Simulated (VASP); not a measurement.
# WS2 (R3m) in VASP: notebook, part 2 of 2

VASP 6.6.1. Earlier steps stand in the parts before.

## Step 3: Single point, PBEsol

This run uses another cell than the first one, of 14.63 Å³/atom.

Contents of INCAR:

```
SYSTEM = WS2
PREC     = Accurate       ! precision mode
ENCUT    = 520            ! plane-wave cutoff, eV
EDIFF    = 1E-6           ! SCF threshold, eV
ISMEAR   = 0              ! smearing method
SIGMA    = 0.01           ! smearing width, eV
LREAL    = .False.        ! projectors in reciprocal space
LASPH    = .True.         ! aspherical terms in the spheres
NELM     = 100            ! most SCF steps
ALGO     = Normal         ! electronic algorithm
ISIF     = 2              ! what is computed and relaxed
LWAVE    = .False.        ! write WAVECAR
LCHARG   = .False.        ! write CHGCAR
GGA      = PS             ! functional
NBANDS   = 20             ! bands
```

Contents of KPOINTS:

```
regular mesh
0
Gamma
  12 12 12
  0 0 0
```

Contents of POSCAR:

```
WS2
1.0
    1.5228090589      0.8791942200      5.4637976271
   -1.5228090589      0.8791942200      5.4637976271
    0.0000000000     -1.7583884401      5.4637976271
W S
1 2
Direct
   -0.0005313493     -0.0005313493     -0.0005313493
    0.7618588540      0.7618588540      0.7618588540
    0.5699724954      0.5699724954      0.5699724954
```

Potentials or basis: VASP PAW PBE potentials, release 64 (W_sv, S).

Started as:

```sh
> cat potpaw_PBE.64/W_sv/POTCAR potpaw_PBE.64/S/POTCAR > POTCAR
> mpirun -np 1 vasp_std > vasp.out
```

OUTCAR:

```text
SYSTEM = WS2
   PREC = Accurate
   ENCUT = 520
   EDIFF = 1E-6
   ISMEAR = 0
   LREAL = .False.
   LASPH = .True.
   NELM = 100
   ISIF = 2
   GGA = PS

 ion  position               nearest neighbor table
   1  0.999  0.999  0.999-   2 2.36   2 2.36   2 2.36   3 2.36   3 2.36   3 2.36
   2  0.762  0.762  0.762-   1 2.36   1 2.36   1 2.36
   3  0.570  0.570  0.570-   1 2.36   1 2.36   1 2.36

  LATTYP: Found a trigonal (rhomboedric) cell.
 ALAT       =     5.7397747705
 COS(alpha) =     0.8592231650

  Lattice vectors:

 A1 = (   1.5228090589,   0.8791942200,   5.4637976271)
 A2 = (  -1.5228090589,   0.8791942200,   5.4637976271)
 A3 = (   0.0000000000,  -1.7583884401,   5.4637976271)

Analysis of symmetry for initial positions (statically):
=====================================================================
 Subroutine PRICEL returns:
 Original cell was already a primitive cell.

 Routine SETGRP: Setting up the symmetry group for a
 trigonal (rhombohedral) supercell.

 Subroutine GETGRP returns: Found  6 space group operations
 (whereof  6 operations were pure point group operations)
 out of a pool of 12 trial point group operations.

The static configuration has the point symmetry C_3v.

Analysis of symmetry for dynamics (positions and initial velocities):
=====================================================================
 Subroutine PRICEL returns:
 Original cell was already a primitive cell.

 Routine SETGRP: Setting up the symmetry group for a
 trigonal (rhombohedral) supercell.

 Subroutine GETGRP returns: Found  6 space group operations
 (whereof  6 operations were pure point group operations)
 out of a pool of 12 trial point group operations.

The dynamic configuration has the point symmetry C_3v.

 Subroutine INISYM returns: Found  6 space group operations
 (whereof  6 operations are pure point group operations),
 and found     1 'primitive' translations

----------------------------------------------------------------------------------------

                                     Primitive cell

  volume of cell :      43.8911

  direct lattice vectors                    reciprocal lattice vectors
     1.522809059  0.879194220  5.463797627     0.328340574  0.189567519  0.061007628
    -1.522809059  0.879194220  5.463797627    -0.328340574  0.189567519  0.061007628
     0.000000000 -1.758388440  5.463797627     0.000000000 -0.379135037  0.061007628

  length of vectors
     5.739774771  5.739774771  5.739774771     0.384012118  0.384012118  0.384012118

  position of ions in fractional coordinates (direct lattice)
     0.999468651  0.999468651  0.999468651
     0.761858854  0.761858854  0.761858854
     0.569972495  0.569972495  0.569972495

  ion indices of the primitive-cell ions
   primitive index   ion index
                 1           1
                 2           2
                 3           3

----------------------------------------------------------------------------------------

 KPOINTS: regular mesh

Automatic generation of k-mesh.
 Grid dimensions read from file:
 generate k-points for:   12   12   12

 Generating k-lattice:

  Cartesian coordinates                     Fractional coordinates (reciprocal lattice)
     0.027361714  0.015797293  0.005083969     0.083333333 -0.000000000  0.000000000
    -0.027361714  0.015797293  0.005083969    -0.000000000  0.083333333  0.000000000
     0.000000000 -0.031594586  0.005083969     0.000000000  0.000000000  0.083333333

  Length of vectors
     0.032001010  0.032001010  0.032001010

  Shift w.r.t. Gamma in fractional coordinates (k-lattice)
     0.000000000  0.000000000  0.000000000

 Subroutine IBZKPT returns following result:
 ===========================================

 Found    189 irreducible k-points:

 Following reciprocal coordinates:
            Coordinates               Weight
  0.000000  0.000000  0.000000      1.000000
  0.083333  0.000000  0.000000      6.000000
  0.166667 -0.000000  0.000000      6.000000
  0.250000  0.000000 -0.000000      6.000000
  0.333333  0.000000  0.000000      6.000000
  0.416667  0.000000  0.000000      6.000000
[... 16 lines left out ...]
  0.500000  0.166667  0.000000     12.000000
 -0.416667  0.166667 -0.000000     12.000000
 [... further k-points ...]
   k-points           NKPTS =    189   k-points in BZ     NKDIM =    189   number of bands    NBANDS=     20
   number of dos      NEDOS =    301   number of ions     NIONS =      3
   total plane-waves  NPLWV = 110592
   dimension x,y,z NGX =    48 NGY =   48 NGZ =   48
   dimension x,y,z NGXF=    96 NGYF=   96 NGZF=   96
   ions per type =               1   2
   NGX,Y,Z   is equivalent  to a cutoff of  13.90, 13.90, 13.90 a.u.
   NGXF,Y,Z  is equivalent  to a cutoff of  27.81, 27.81, 27.81 a.u.
 SYSTEM =  WS2
   PREC   = accura    normal or accurate (medium, high low for compatibility)
   ISTART =      0    job   : 0-new  1-cont  2-samecut
   ICHARG =      2    charge: 1-file 2-atom 10-const
   ISPIN  =      1    spin polarized calculation?
   LNONCOLLINEAR =      F non collinear calculations
   LSORBIT =      F    spin-orbit coupling
   LASPH  =      T    aspherical Exc in radial PAW
   ENCUT  =  520.0 eV  38.22 Ry    6.18 a.u.  10.67 10.67 10.67*2*pi/ulx,y,z
   NELM   =    100;   NELMIN=  2; NELMDL= -5     # of ELM steps
   EDIFF  = 0.1E-05   stopping-criterion for ELM
   LREAL  =      F    real-space projection
   EDIFFG = 0.1E-04   stopping-criterion for IOM
   NSW    =      0    number of steps for IOM
   IBRION =     -1    ionic relax: 0-MD 1-quasi-New 2-CG
   NFREE  =      0    steps in history (QN), initial steepest desc. (CG)
   ISIF   =      2    stress and relaxation
   ISYM   =      2    0-nonsym 1-usesym 2-fastsym
   POTIM  = 0.5000    time-step for ionic-motion
   TEBEG  =    0.0;   TEEND  =   0.0 temperature during run
   PSTRESS=    0.0 pullay stress
   NELECT =      26.0000    total number of electrons
   NUPDOWN=      -1.0000    fix difference up-down
   EMIN   =  10.00;   EMAX   =-10.00  energy-range for DOS
   EFERMI =   0.00;   METHOD = LEGACY
   ISMEAR =     0;   SIGMA  =   0.01  broadening in eV -4-tet -1-fermi 0-gaus
   EFERMI_NEDOS =   21; number of points for ismear=-14 and -15
   IALGO  =     38    algorithm
   IMIX   =      4    mixing-type and parameters
     AMIX     =   0.40;   BMIX     =  1.00
     AMIX_MAG =   1.60;   BMIX_MAG =  1.00
  volume/ion in A,a.u.               =      14.63        98.73
  Fermi-wavevector in a.u.,A,eV,Ry     =   1.374909  2.598201 25.720104  1.890374
  Thomas-Fermi vector in A             =   2.500293
   LORBIT       =      0    0 simple, 1 ext, 2 COOP (PROOUT), +10 PAW based schemes
   GGA     = PS    functional components
   LHFCALC =     F    Hartree Fock is set to
   AEXX    =    0.0000 exact exchange contribution
   IVDW    =     0    specifies the selected vdW correction
   LEPSILON=     F    determine dielectric tensor
   LRPA    =     F    only Hartree local field effects (RPA)
 non-spin polarized calculation
 Gauss-broadening in eV      SIGMA  =   0.01
  energy-cutoff  :      520.00
  volume of cell :       43.89
 maximum number of plane-waves:      1202
 NGX is ok and might be reduce to    48
   NGX = 21   NGY = 21   NGZ = 21

 number of electron      26.0000000 magnetization

 Free energy of the ion-electron system (eV)
  ---------------------------------------------------
  ext. energy  EPLUGINS =         0.00000000
  ---------------------------------------------------
  free energy    TOTEN  =       -24.86924254 eV

  energy without entropy =      -24.86924254  energy(sigma->0) =      -24.86924254

 E-fermi :  10.7121     XC(G=0): -12.3102

 val. band max:       10.6449214428   @ k =   0.5000   0.5000   0.5000
 cond. band min:      10.8900557038   @ k =  -0.1667   0.1667   0.0000
 fundamental gap:      0.2451342609
 Fermi energy:        10.7120745301

 k-point     1 :       0.0000    0.0000    0.0000
  band No.  band energies     occupation
      1     -64.3379      2.00000
      2     -28.7310      2.00000
      3     -28.4032      2.00000
      4     -28.4032      2.00000
      5      -6.6430      2.00000
      6      -3.5663      2.00000
[... 12 lines left out ...]
     19      17.3960      0.00000
     20      20.1169      0.00000
[... 507 lines left out ...]
 k-point    24 :      -0.4167    0.1667   -0.0000
  band No.  band energies     occupation
      1     -64.3040      2.00000
      2     -28.8953      2.00000
      3     -28.6207      2.00000
      4     -28.6135      2.00000
      5      -3.4779      2.00000
      6      -3.1371      2.00000
[... 12 lines left out ...]
     19      18.0014      0.00000
     20      19.0240      0.00000

 [... further k-points ...]
[... 5 lines left out ...]
  --------------------------------------------------------------------------------------
  -------------------------------------------------------------------------------------
  Total        4.9883340      4.9883340      5.0282603      0.0000000     -0.0000000      0.0000000
  in kB      182.0916282    182.0916282    183.5490760      0.0000000     -0.0000000      0.0000000
  external PRESSURE =     182.5774441 kB  Pullay stress =       0.0000000 kB

 VOLUME and BASIS-vectors are now :
 -----------------------------------------------------------------------------
  energy-cutoff  :      520.00
  volume of cell :       43.89
      direct lattice vectors                 reciprocal lattice vectors
     1.522809059  0.879194220  5.463797627     0.328340574  0.189567519  0.061007628
    -1.522809059  0.879194220  5.463797627    -0.328340574  0.189567519  0.061007628
     0.000000000 -1.758388440  5.463797627     0.000000000 -0.379135037  0.061007628

 POSITION                                       TOTAL-FORCE (eV/Angst)
 -----------------------------------------------------------------------------------
      0.00000     -0.00000     16.38268         0.000000      0.000000     -0.000483
      0.00000     -0.00000     12.48793         0.000000     -0.000000      0.011777
      0.00000     -0.00000      9.34264         0.000000      0.000000     -0.011294
 -----------------------------------------------------------------------------------
    total drift:                               -0.000000      0.000000     -0.000128

  FREE ENERGIE OF THE ION-ELECTRON SYSTEM (eV)
  ---------------------------------------------------
  free  energy   TOTEN  =       -24.8692425449 eV

  energy  without entropy=      -24.8692425449  energy(sigma->0) =      -24.86924254
```

Wall time 6 min (1 thread of AMD EPYC 9R45 (Zen 5), shared host); peak memory 0.38 GiB.

What came out:

```yaml
Free_energy: -24.8692 eV
Pressure: 18.3 GPa
Largest_force: 0.012 eV/Å
Band_gap_on_the_k_mesh: 0.25 eV (least direct gap 1.61 eV)
```

Forces on the atoms (eV/Å):
```
W    0.000  0.000  0.000
S    0.000  0.000  0.012
S    0.000  0.000 -0.011
```

Levels at points of the mesh, in eV from the valence-band top:
```csv
k point,band 9,band 10,band 11,band 12,band 13,band 14,band 15,band 16,band 17,band 18
"(0.00, 0.00, 0.00)",-4.08,-2.84,-2.84,-2.36,-0.83,1.60,1.60,2.35,2.35,4.79
"(0.50, 0.00, 0.00)",-6.25,-5.05,-3.13,-2.54,-1.96,2.09,2.29,2.84,3.55,4.60
"(0.50, 0.50, 0.00)",-5.93,-4.66,-4.32,-2.89,-2.25,2.15,2.26,3.09,4.59,4.89
"(0.50, 0.50, 0.50)",-4.17,-4.17,-2.66,-2.66,0.00,1.61,1.61,2.13,2.13,4.82
```

Caveat: the cell stands under pressure; the PAW data sets were made with another functional, which shifts forces and pressure a little; spin-orbit coupling is left out, which moves the levels of the heavy elements. A k mesh can miss the band edges.
